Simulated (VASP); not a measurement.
# Ga16O25 (a cell with a defect) in VASP: notebook, part 2 of 2

VASP 6.6.1. Earlier steps stand in the parts before.

### 3 Relaxation of the atoms, PBE

The input, INCAR:

```
PREC     = Accurate       # precision mode
ENCUT    = 520            # plane-wave cutoff, eV
EDIFF    = 1E-7           # SCF threshold, eV
ISMEAR   = 0              # smearing method
SIGMA    = 0.01           # smearing width, eV
LREAL    = Auto         
LASPH    = True           # aspherical terms in the spheres
NELM     = 120            # most SCF steps
ALGO     = Normal         # electronic algorithm
ISIF     = 2              # what is computed and relaxed
LWAVE    = False          # write WAVECAR
LCHARG   = False          # write CHGCAR
GGA      = PE             # functional
IBRION   = 2              # ionic algorithm
NSW      = 100            # ionic steps
EDIFFG   = -0.03          # ionic threshold
GGA_COMPAT= False        
NELMIN   = 4            
ISYM     = -1
```

The input, KPOINTS:

```
explicit points
1
Reciprocal
  0.25000000   0.25000000   0.25000000 1
```

The input, POSCAR:

```
Ga16O25
1.0
    2.5289754500      1.4601046700      4.5413080100
   -5.0579508900      2.9202093400      9.0826160100
    0.0000000000     -5.8404185800      9.0826160400
Ga O
16 25
Direct
    0.8558413500      0.4279206800      0.4279206800
    0.6441586500      0.3220793200      0.3220793200
    0.1441586500      0.0720793200      0.0720793200
    0.3558413500      0.1779206800      0.1779206800
    0.8558413500      0.4279206800      0.9279206800
    0.6441586500      0.3220793200      0.8220793200
    0.1441586500      0.0720793200      0.5720793200
    0.3558413500      0.1779206800      0.6779206800
    0.8558413500      0.9279206800      0.4279206800
    0.6441586500      0.8220793200      0.3220793200
    0.1441586500      0.5720793200      0.0720793200
    0.3558413500      0.6779206800      0.1779206800
    0.8558413500      0.9279206800      0.9279206800
    0.6441586500      0.8220793200      0.8220793200
    0.1441586500      0.5720793200      0.5720793200
    0.3558413500      0.6779206800      0.6779206800
    0.7500000000      0.2234501500      0.0265498500
    0.4469003100      0.0265498500      0.3750000000
    0.0530996900      0.3750000000      0.2234501500
    0.2500000000      0.2765498500      0.4734501500
    0.9469003100      0.1250000000      0.2765498500
    0.5530996900      0.4734501500      0.1250000000
    0.7500000000      0.2234501500      0.5265498500
    0.4469003100      0.0265498500      0.8750000000
    0.0530996900      0.3750000000      0.7234501500
    0.2500000000      0.2765498500      0.9734501500
    0.9469003100      0.1250000000      0.7765498500
    0.5530996900      0.4734501500      0.6250000000
    0.7500000000      0.7234501500      0.0265498500
    0.2815232900      0.5487061600      0.4355321900
    0.0530996900      0.8750000000      0.2234501500
    0.2500000000      0.7765498500      0.4734501500
    0.9469003100      0.6250000000      0.2765498500
    0.5530996900      0.9734501500      0.1250000000
    0.7500000000      0.7234501500      0.5265498500
    0.4469003100      0.5265498500      0.8750000000
    0.0530996900      0.8750000000      0.7234501500
    0.2500000000      0.7765498500      0.9734501500
    0.9469003100      0.6250000000      0.7765498500
    0.5530996900      0.9734501500      0.6250000000
    0.6142230000      0.5041580000      0.3137310000
```

Potentials or basis: VASP PAW PBE potentials, release 64 (Ga_d, O).

Launch:

```
> cat potpaw_PBE.64/Ga_d/POTCAR potpaw_PBE.64/O/POTCAR > POTCAR
> mpirun -np 1 vasp_std > vasp.out
```

OUTCAR:

```text
PREC = Accurate
   ENCUT = 520
   EDIFF = 1E-7
   ISMEAR = 0
   LREAL = Auto
   LASPH = True
   NELM = 120
   ISIF = 2
   GGA = PE
   IBRION = 2
   NSW = 100
   EDIFFG = -0.03
   NELMIN = 4
   ISYM = -1

 ion  position               nearest neighbor table
   1  0.856  0.428  0.428-  41 1.83  28 1.95  33 1.95  20 1.95  23 2.10  19 2.10   2 2.88
   2  0.644  0.322  0.322-  41 1.83  21 1.95  22 1.95  20 1.95  19 2.10  23 2.10   1 2.88
   3  0.144  0.072  0.072-  24 1.95  31 1.95  17 1.95  34 2.10  26 2.10  21 2.10   4 2.88
   4  0.356  0.178  0.178-  19 1.95  18 1.95  17 1.95  21 2.10  26 2.10  34 2.10   3 2.88
   5  0.856  0.428  0.928-  22 1.95  39 1.95  26 1.95  36 2.10  17 2.10  25 2.10   6 2.88
   6  0.644  0.322  0.822-  27 1.95  28 1.95  26 1.95  25 2.10  17 2.10  36 2.10   5 2.88
   7  0.144  0.072  0.572-  18 1.95  37 1.95  23 1.95  40 2.10  20 2.10  27 2.10   8 2.88
   8  0.356  0.178  0.678-  25 1.95  24 1.95  23 1.95  27 2.10  20 2.10  40 2.10   7 2.88
   9  0.856  0.928  0.428-  40 1.95  21 1.95  32 1.95  18 2.10  35 2.10  31 2.10  10 2.88
  10  0.644  0.822  0.322-  33 1.95  34 1.95  32 1.95  31 2.10  35 2.10  18 2.10   9 2.88
  11  0.144  0.572  0.072-  36 1.95  19 1.95  29 1.95  22 2.10  38 2.10  33 2.10  12 2.88
  12  0.356  0.678  0.178-  31 1.95  29 1.95  41 1.97  33 2.10  38 2.10  22 2.10  30 2.21  11 2.88

  13  0.856  0.928  0.928-  34 1.95  27 1.95  38 1.95  24 2.10  29 2.10  37 2.10  14 2.88
  14  0.644  0.822  0.822-  39 1.95  40 1.95  38 1.95  37 2.10  29 2.10  24 2.10  13 2.88
  15  0.144  0.572  0.572-  30 1.33  25 1.95  35 1.95  28 2.10  32 2.10  39 2.10  16 2.88
  16  0.356  0.678  0.678-  37 1.95  36 1.95  35 1.95  39 2.10  32 2.10  28 2.10  15 2.88
[... 436 lines left out ...]
 number of electron     357.9999990 magnetization

------------------------ aborting loop because EDIFF is reached ----------------------------------------
[... 145 lines left out ...]
--------------------------------------- Ionic step       31  -------------------------------------------

 number of electron     357.9999991 magnetization

 Free energy of the ion-electron system (eV)
  ---------------------------------------------------
  ext. energy  EPLUGINS =         0.00000000
  ---------------------------------------------------
  free energy    TOTEN  =      -239.16758245 eV

  energy without entropy =     -239.16758245  energy(sigma->0) =     -239.16758245

 E-fermi :   5.0594     XC(G=0): -12.0619

 val. band max:        4.9842510439   @ k =   0.2500   0.2500   0.2500
 cond. band min:       7.8320448871   @ k =   0.2500   0.2500   0.2500
 fundamental gap:      2.8477938432
 Fermi energy:         5.0593936034

 k-point     1 :       0.2500    0.2500    0.2500
  band No.  band energies     occupation
      1     -17.0978      2.00000
      2     -14.2709      2.00000
      3     -13.6399      2.00000
      4     -13.5448      2.00000
      5     -13.4852      2.00000
      6     -13.4621      2.00000
[... 183 lines left out ...]
    190      11.0100      0.00000
    191      11.1003      0.00000
 [bands above 191 left out]

------------------------ aborting loop because EDIFF is reached ----------------------------------------

  FORCE on cell =-STRESS in cart. coord.  units (eV):
  Direction    XX          YY          ZZ          XY          YZ          ZX
  --------------------------------------------------------------------------------------
  -------------------------------------------------------------------------------------
  Total       18.1767233     15.4921056     13.1343042      1.3661242     -3.1534354     -0.4053494
  in kB       72.3611367     61.6737326     52.2873768      5.4385105    -12.5537570     -1.6136869
  external PRESSURE =      62.1074154 kB  Pullay stress =       0.0000000 kB
[... 56 lines left out ...]
  FREE ENERGIE OF THE ION-ELECTRON SYSTEM (eV)
  ---------------------------------------------------
  free  energy   TOTEN  =      -239.1675824468 eV

  energy  without entropy=     -239.1675824468  energy(sigma->0) =     -239.16758245

 reached required accuracy - stopping structural energy minimisation
```

OSZICAR:

```text
N       E                     dE             d eps       ncg     rms          rms(c)
DAV:   1     0.756112163483E+04    0.75611E+04   -0.12470E+05   460   0.314E+03
DAV:   2     0.178722059889E+04   -0.57739E+04   -0.53477E+04   428   0.956E+02
DAV:   3    -0.131562981207E+02   -0.18004E+04   -0.16975E+04   532   0.349E+02
[... 476 lines left out ...]
DAV:   4    -0.239167580246E+03    0.10952E-04   -0.56773E-05   592   0.152E-01    0.848E-03
DAV:   5    -0.239167582311E+03   -0.20641E-05   -0.35309E-05   592   0.405E-02    0.452E-03
DAV:   6    -0.239167582220E+03    0.90266E-07   -0.42680E-06   672   0.229E-02    0.268E-03
DAV:   7    -0.239167582510E+03   -0.29012E-06   -0.34661E-06   472   0.605E-03    0.173E-03
DAV:   8    -0.239167582447E+03    0.63657E-07   -0.10267E-07   256   0.119E-02
  31 F= -.23916758E+03 E0= -.23916758E+03  d E =-.344077E-03
```

It took 1.9 h on 1 thread of Intel Xeon 6975P-C (Granite Rapids), shared host; peak memory 0.66 GiB.

What came out:

* Free energy: -239.1676 eV
* Pressure after relaxing: 6.2 GPa
* Largest force after relaxing: 0.029 eV/Å
* Band gap on the k mesh: 2.85 eV

Forces on the atoms (eV/Å):
```
Ga  -0.012 -0.010 -0.006
Ga  -0.014 -0.002  0.004
Ga   0.004  0.005 -0.006
Ga   0.008 -0.001 -0.004
Ga   0.004  0.008  0.000
Ga   0.002 -0.005 -0.004
Ga  -0.008 -0.004  0.009
Ga  -0.005 -0.005 -0.004
Ga   0.008 -0.005  0.007
Ga   0.009 -0.007 -0.004
Ga   0.002  0.003  0.001
Ga   0.007 -0.003 -0.001
Ga  -0.005  0.005  0.003
Ga  -0.005  0.004  0.001
Ga   0.002 -0.001  0.005
Ga  -0.009  0.017  0.000
O   -0.002 -0.002 -0.003
O    0.001 -0.008  0.000
O   -0.001  0.001 -0.001
O   -0.002  0.014 -0.003
O   -0.002  0.004 -0.002
O   -0.001  0.008  0.002
O   -0.005  0.001  0.014
O    0.009  0.000 -0.005
O    0.003  0.000  0.000
O    0.008 -0.003 -0.001
O    0.000  0.006  0.002
O    0.002  0.006  0.004
O   -0.010  0.005 -0.001
O   -0.006 -0.021 -0.020
O    0.001 -0.005  0.002
O    0.008  0.001  0.006
O    0.007 -0.002 -0.002
O    0.004 -0.003 -0.003
O   -0.008  0.000  0.000
O   -0.004 -0.003  0.002
O    0.005  0.006 -0.005
O    0.001 -0.009  0.009
O    0.008  0.005  0.002
O   -0.005  0.002  0.010
O    0.004 -0.003 -0.010
```

Final structure:
```
Ga O
1.0
     2.52898    1.46010    4.54131
    -5.05795    2.92021    9.08262
     0.00000   -5.84042    9.08262
Ga O
16 25
Direct
  0.88475 0.42675 0.43092
  0.67551 0.30950 0.31576
  0.15132 0.06970 0.07116
  0.37721 0.17208 0.17395
  0.85205 0.42127 0.93678
  0.64727 0.32281 0.82049
  0.15003 0.07085 0.57194
  0.36264 0.18146 0.67606
  0.85586 0.92552 0.42780
  0.63898 0.82124 0.32498
  0.13208 0.56845 0.07148
  0.34089 0.68526 0.16470
  0.85615 0.92990 0.92593
  0.64043 0.82769 0.82029
  0.11280 0.57821 0.59980
  0.35163 0.68272 0.68231
  0.76068 0.22043 0.02545
  0.45117 0.02550 0.37425
  0.09238 0.36355 0.21738
  0.26946 0.27318 0.47225
  0.95970 0.11767 0.27494
  0.54951 0.47197 0.12593
  0.76163 0.21956 0.52752
  0.44846 0.02819 0.87370
  0.04954 0.37299 0.73160
  0.25646 0.27476 0.97283
  0.95049 0.12648 0.77542
  0.55535 0.47540 0.62257
  0.74322 0.72640 0.02245
  0.23396 0.56436 0.41029
  0.05274 0.87624 0.22030
  0.24379 0.77845 0.47880
  0.93297 0.63231 0.26419
  0.55747 0.97216 0.12426
  0.72758 0.73181 0.53498
  0.44643 0.52596 0.87485
  0.04803 0.87766 0.72479
  0.25119 0.77789 0.96657
  0.94162 0.62322 0.78723
  0.55476 0.97481 0.62391
  0.58064 0.50196 0.33346
```

### 4 Relaxation of the atoms, PBE

Changes to INCAR since step 3:

```diff
@@ -2,3 +2,3 @@
 ENCUT    = 520            # plane-wave cutoff, eV
-EDIFF    = 1E-7           # SCF threshold, eV
+EDIFF    = 1E-6           # SCF threshold, eV
 ISMEAR   = 0              # smearing method
@@ -7,3 +7,3 @@
 LASPH    = True           # aspherical terms in the spheres
-NELM     = 120            # most SCF steps
+NELM     = 60             # most SCF steps
 ALGO     = Normal         # electronic algorithm
@@ -16,4 +16,2 @@
 EDIFFG   = -0.03          # ionic threshold
-GGA_COMPAT= False        
-NELMIN   = 4            
-ISYM     = -1
+NCORE    = 4
```

The input, KPOINTS:

```
Automatic mesh
0
Gamma
  1 1 1
  0.25 0.25 0.25
```

POSCAR is that of step 3.

Launch:

```
> cat potpaw_PBE.64/Ga_d/POTCAR potpaw_PBE.64/O/POTCAR > POTCAR
> mpirun -np 4 vasp_std > vasp.out
```

It took 46 min on 4 MPI ranks of Oxide Virtual Turin-like, shared host; peak memory 0.24 GiB.

It converged, with:

- Free energy: -239.1684 eV
- Pressure after relaxing: 6.2 GPa
- Largest force after relaxing: 0.026 eV/Å
- Band gap on the k mesh: 2.85 eV

Forces in eV/Å, atoms in the order of the input:
```
Ga  -0.012 -0.010 -0.005
Ga  -0.014 -0.003  0.005
Ga   0.005  0.005 -0.005
Ga   0.006  0.000 -0.003
Ga   0.005  0.008  0.001
Ga   0.003 -0.003 -0.005
Ga  -0.009 -0.003  0.010
Ga  -0.006 -0.004 -0.004
Ga   0.008 -0.005  0.006
Ga   0.009 -0.009 -0.004
Ga   0.001  0.002  0.000
Ga   0.008 -0.005 -0.001
Ga  -0.005  0.006  0.004
Ga  -0.004  0.005  0.000
Ga   0.002 -0.001  0.005
Ga  -0.008  0.018 -0.001
O   -0.002 -0.002 -0.003
O    0.001 -0.009  0.000
O    0.001 -0.001 -0.003
O   -0.002  0.015 -0.003
O   -0.003  0.005 -0.001
O   -0.001  0.008  0.002
O   -0.003  0.000  0.014
O    0.009  0.000 -0.005
O    0.003  0.001  0.000
O    0.007 -0.004 -0.001
O    0.000  0.006  0.002
O    0.002  0.006  0.004
O   -0.010  0.005 -0.001
O   -0.003 -0.018 -0.018
O    0.002 -0.005  0.001
O    0.008  0.000  0.006
O    0.005 -0.001 -0.002
O    0.004 -0.003 -0.003
O   -0.009 -0.002  0.000
O   -0.004 -0.003  0.002
O    0.005  0.005 -0.005
O    0.002 -0.008  0.009
O    0.008  0.006  0.003
O   -0.005  0.002  0.010
O   -0.002 -0.006 -0.012
```

Stress tensor (GPa, compression positive):
```
 7.24  0.54 -0.16
 0.54  6.17 -1.26
-0.16 -1.26  5.23
```

Final structure:
```
Ga O
1.0
     2.52898    1.46010    4.54131
    -5.05795    2.92021    9.08262
     0.00000   -5.84042    9.08262
Ga O
16 25
Direct
  0.88475 0.42676 0.43092
  0.67546 0.30951 0.31576
  0.15129 0.06972 0.07115
  0.37719 0.17207 0.17397
  0.85203 0.42128 0.93676
  0.64721 0.32281 0.82051
  0.14996 0.07084 0.57194
  0.36260 0.18144 0.67607
  0.85585 0.92552 0.42781
  0.63900 0.82124 0.32498
  0.13217 0.56845 0.07148
  0.34093 0.68529 0.16470
  0.85614 0.92988 0.92595
  0.64046 0.82769 0.82029
  0.11282 0.57819 0.59979
  0.35165 0.68271 0.68230
  0.76064 0.22043 0.02545
  0.45115 0.02550 0.37425
  0.09244 0.36357 0.21736
  0.26943 0.27317 0.47226
  0.95967 0.11768 0.27495
  0.54953 0.47199 0.12592
  0.76157 0.21958 0.52751
  0.44844 0.02818 0.87371
  0.04952 0.37298 0.73161
  0.25644 0.27475 0.97283
  0.95046 0.12647 0.77543
  0.55533 0.47540 0.62258
  0.74326 0.72641 0.02246
  0.23402 0.56434 0.41028
  0.05273 0.87625 0.22030
  0.24381 0.77845 0.47878
  0.93302 0.63231 0.26420
  0.55744 0.97216 0.12426
  0.72762 0.73181 0.53495
  0.44645 0.52597 0.87483
  0.04804 0.87765 0.72479
  0.25119 0.77790 0.96659
  0.94161 0.62322 0.78722
  0.55475 0.97480 0.62392
  0.58076 0.50195 0.33343
```

Levels at points of the mesh, in eV from the valence-band top:
```
           k point  band 177  band 178  band 179  band 180  band 181  band 182
(0.25, 0.25, 0.25)     -0.84     -0.38      0.00      2.85      4.81      5.27
```

Caveat: the k points lie up to 1.17 Å⁻¹ apart.
